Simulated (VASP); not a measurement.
# As (Pm-3m) in VASP: settings compared, part 2 of 2

VASP 6.6.1.

## (5) Single point, PBEsol-based global hybrid with 25 % exact exchange

This run uses another cell than the first one, of 19.27 Å³/atom.

POSCAR reads:

```
As
1.0
    2.6809285571      0.0000000000      0.0000000000
    0.0000000000      2.6809285571      0.0000000000
    0.0000000000      0.0000000000      2.6809285571
As
1
Direct
    0.5000000000      0.5000000000      0.5000000000
```

INCAR.step1 reads:

```
SYSTEM = As
PREC = Accurate ; ENCUT = 450
EDIFF = 1E-5 ; ISMEAR = -1
SIGMA = 0.05 ; LREAL = .False.
LASPH = .True. ; NELM = 300
ALGO = All ; ISIF = 2
LWAVE = .True. ; LCHARG = .False.
GGA = PE ; NBANDS = 8
GGA_COMPAT = .False. ; ISEARCH = 1
KPAR = 4
```

INCAR.step2 reads:

```
SYSTEM = As
PREC = Accurate ; ENCUT = 450
EDIFF = 1E-6 ; ISMEAR = -1
SIGMA = 0.05 ; LREAL = .False.
LASPH = .True. ; NELM = 300
ALGO = All ; ISIF = 2
LWAVE = .False. ; LCHARG = .False.
GGA = PS ; LHFCALC = .True.
AEXX = 0.25 ; PRECFOCK = Normal
ISTART = 1 ; NBANDS = 8
GGA_COMPAT = .False. ; ISEARCH = 1
KPAR = 4
```

KPOINTS reads:

```
regular mesh
0
Gamma
  5 5 5
  0 0 0
```

Potentials or basis: VASP PAW PBE potentials, release 64 (As).

Command:

```bash
> cat potpaw_PBE.64/As/POTCAR > POTCAR
> cp INCAR.step1 INCAR
> mpirun -np 4 vasp_std > vasp.out
> cp INCAR.step2 INCAR
> mpirun -np 4 vasp_std > vasp.out
```

OUTCAR:

```text
SYSTEM = As
   PREC = Accurate
   ENCUT = 450
   EDIFF = 1E-6
   ISMEAR = -1
   LREAL = .False.
   LASPH = .True.
   NELM = 300
   ISIF = 2
   GGA = PS
   LHFCALC = .True.
   AEXX = 0.25
   PRECFOCK = Normal
   ISTART = 1

 ion  position               nearest neighbor table
   1  0.500  0.500  0.500-

  LATTYP: Found a simple cubic cell.
 ALAT       =     2.6809285571

  Lattice vectors:

 A1 = (   2.6809285571,   0.0000000000,   0.0000000000)
 A2 = (   0.0000000000,   2.6809285571,   0.0000000000)
 A3 = (   0.0000000000,   0.0000000000,   2.6809285571)

Analysis of symmetry for initial positions (statically):
=====================================================================
 Subroutine PRICEL returns:
 Original cell was already a primitive cell.

 Routine SETGRP: Setting up the symmetry group for a
 simple cubic supercell.

 Subroutine GETGRP returns: Found 48 space group operations
 (whereof 48 operations were pure point group operations)
 out of a pool of 48 trial point group operations.

The static configuration has the point symmetry O_h .

Analysis of symmetry for dynamics (positions and initial velocities):
[... 152 lines left out ...]

 val. band max:        5.6827324814   @ k =   0.2000   0.2000   0.0000
 cond. band min:       6.0277777879   @ k =   0.2000   0.2000   0.2000
 fundamental gap:      0.3450453065
 Fermi energy:         5.9989283915

 k-point     1 :       0.0000    0.0000    0.0000
  band No.  band energies     occupation
      1     -11.4659      2.00000
      2      11.1080      0.00000
      3      11.1083      0.00000
      4      11.1088      0.00000
      5      15.4127      0.00000
      6      15.4127      0.00000
      7      17.7884      0.00000
      8      32.8461      0.00000
[... 89 lines left out ...]
 k-point    10 :       0.4000    0.4000    0.4000
  band No.  band energies     occupation
      1      -2.3230      2.00000
      2       3.4801      2.00000
      3       3.4805      2.00000
      4       4.7768      2.00000
      5      13.1068      0.00000
      6      13.9589      0.00000
      7      13.9589      0.00000
      8      19.7824      0.00000

------------------------ aborting loop because EDIFF is reached ----------------------------------------

  FORCE on cell =-STRESS in cart. coord.  units (eV):
  Direction    XX          YY          ZZ          XY          YZ          ZX
  --------------------------------------------------------------------------------------
  -------------------------------------------------------------------------------------
  Total       -0.0726741     -0.0726741     -0.0726741     -0.0000000     -0.0000000     -0.0000000
  in kB       -6.0427503     -6.0427503     -6.0427503     -0.0000000     -0.0000000     -0.0000000
  external PRESSURE =      -6.0427503 kB  Pullay stress =       0.0000000 kB

 VOLUME and BASIS-vectors are now :
 -----------------------------------------------------------------------------
  energy-cutoff  :      450.00
  volume of cell :       19.27
      direct lattice vectors                 reciprocal lattice vectors
     2.680928557  0.000000000  0.000000000     0.373005091  0.000000000  0.000000000
     0.000000000  2.680928557  0.000000000     0.000000000  0.373005091  0.000000000
     0.000000000  0.000000000  2.680928557     0.000000000  0.000000000  0.373005091

 POSITION                                       TOTAL-FORCE (eV/Angst)
 -----------------------------------------------------------------------------------
      1.34046      1.34046      1.34046         0.000000      0.000000      0.000000
 -----------------------------------------------------------------------------------
    total drift:                               -0.000000      0.000000      0.000000

  FREE ENERGIE OF THE ION-ELECTRON SYSTEM (eV)
  ---------------------------------------------------
  free  energy   TOTEN  =        -6.1915543248 eV

  energy  without entropy=       -6.1825306559  energy(sigma->0) =       -6.18704249
```

OUTCAR.step1:

```text
SYSTEM = As
   PREC = Accurate
   ENCUT = 450
   EDIFF = 1E-5
   ISMEAR = -1
   LREAL = .False.
[... 311 lines left out ...]
 -----------------------------------------------------------------------------------
      1.34046      1.34046      1.34046         0.000000      0.000000      0.000000
 -----------------------------------------------------------------------------------
    total drift:                                0.000000     -0.000000      0.000000

  FREE ENERGIE OF THE ION-ELECTRON SYSTEM (eV)
  ---------------------------------------------------
  free  energy   TOTEN  =        -4.4181429920 eV

  energy  without entropy=       -4.4051937336  energy(sigma->0) =       -4.41166836
```

OSZICAR.step1:

```text
N       E                     dE             d eps       ncg     rms           ort
DAV:   1     0.644113133768E+01    0.64411E+01   -0.23085E+03    80   0.510E+02
DAV:   2    -0.431326609729E+01   -0.10754E+02   -0.10552E+02    80   0.558E+01
DAV:   3    -0.441502388032E+01   -0.10176E+00   -0.10131E+00    80   0.736E+00
DAV:   4    -0.441510986652E+01   -0.85986E-04   -0.85986E-04    80   0.233E-01
DAV:   5    -0.441510988001E+01   -0.13482E-07   -0.14151E-07    80   0.227E-03
SDA:   6    -0.441770108585E+01   -0.25912E-02   -0.14151E-07    80   0.769E-03   0.000E+00
CGA:   7    -0.441810808312E+01   -0.40700E-03   -0.39656E-03    80   0.431E-04   0.333E-04
CGA:   8    -0.441813737929E+01   -0.29296E-04   -0.28368E-04    80   0.803E-05   0.230E-05
 trl   9    -0.441814237347E+01   -0.49942E-05   -0.57586E-05    80   0.846E-05  -0.360E-05
CGA:  10    -0.441814299200E+01   -0.56127E-05   -0.57586E-05    80   0.587E-06  -0.504E-06
   1 F= -.44181430E+01 E0= -.44116684E+01  d E =-.129493E-01
```

It took 20 s on 4 MPI ranks of Intel Xeon Platinum 8488C (Sapphire Rapids), shared host; peak memory 0.11 GiB.

What came out:

| Property | Result |
| --- | --- |
| Free energy | -6.1916 eV |
| Pressure | -0.6 GPa |
| Band gap on the k mesh | zero (an odd number of electrons rules out a gap without spin polarisation) |

Caveat: the k points lie up to 0.47 Å⁻¹ apart, too coarse for converged energies and pressures of a metal; the PAW data sets were made with another functional, which shifts forces and pressure a little; an odd number of electrons without spin polarisation forces a metal; a magnetic or distorted state may lie lower.

## (6) Overview

| level | potentials or basis | cell | k mesh | cutoff (eV) | second try | share of exact exchange | gap on the mesh (eV) | pressure (GPa) |
| --- | --- | --- | --- | --- | --- | --- | --- | --- |
| B3LYP | VASP PAW PBE potentials, release 64 (As) | a = 2.704 Å, 1 atom | 5 × 5 × 5 | 450 | not_converged | 0.2 | none | 6.0 |
| r2SCAN0 | VASP PAW PBE potentials, release 64 (As) | a = 2.704 Å, 1 atom | 5 × 5 × 5 | 500 | not_converged | 0.25 | none | -1.6 |
| PBE0 | VASP PAW PBE potentials, release 64 (As_d) | a = 2.704 Å, 1 atom | 6 × 6 × 6 | 400 | - | 0.25 | none | -1.5 |
| PBEsol-based global hybrid with 25 % exact exchange | VASP PAW PBE potentials, release 64 (As) | a = 2.681 Å, 1 atom | 5 × 5 × 5 | 450 | not_converged | 0.25 | none | -0.6 |

Alike in all rows: task single point; no spin polarisation; smearing fermi-dirac 0.05 eV.

Caveats: all runs use coarse meshes; the PAW data sets were made with another functional, which shifts forces and pressure a little; an odd number of electrons without spin polarisation forces a metal; a magnetic or distorted state may lie lower.

Absolute energies hang on the potentials; compare differences alone.

The gap in the log of VASP goes by the Fermi energy; the results here count the filled bands.